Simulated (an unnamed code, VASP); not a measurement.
Two plane-wave programs on Pb

```
Pb
1.0
     0.00000    2.50759    2.50759
     2.50759    0.00000    2.50759
     2.50759    2.50759    0.00000
Pb
1
Direct
  0.00000 0.00000 0.00000
```

Alike in both runs: task single point; functional BHLYP; k mesh 5 × 5 × 5; occupations fermi-dirac, width 0.05 eV; no spin polarisation.

|  | VASP | unnamed code |
| --- | --- | --- |
| version | VASP 6.6.1 | unnamed code |
| potentials or method | VASP PAW PBE potentials, release 64 (Pb_d) | unnamed-code PAW |
| plane-wave cutoff (eV) | 520 | 420 |
| valence electrons in the cell | 14 | 14 |

```tsv
	VASP	unnamed code	unnamed code less VASP
gap on the k mesh at the Fermi level (eV)	none	none	-
pressure (GPa)	0.3	0.5	+0.21
```

VASP's potentials were made for PBE, not for BHLYP. A gap of «none» marks a metal or a gap that the smearing closes. With one functional, cell and mesh, what is left measures potentials, basis and numerics.

The k mesh is coarse, so the values compare programs but aren't converged. Neither program's run includes spin-orbit coupling.

Cost of the runs:

|  | VASP | unnamed code |
| --- | --- | --- |
| wall time | not given | 8.6 s |
| run on | 1 core | 2 threads |
| processor | Intel Xeon Platinum 8488C (Sapphire Rapids) | Arm Neoverse V1 |
| launch command | `mpirun -np 1 vasp_std > vasp.out` | `dft run input.yaml --threads 2 --pin off --max-ram 5632MiB --backend cpu --events-out ev --progress --plain --runs-dir out` |

Each time is that of a single run on a host shared with other jobs, which can slow it. A time includes anything else that the run computed. The unnamed code was a development build.
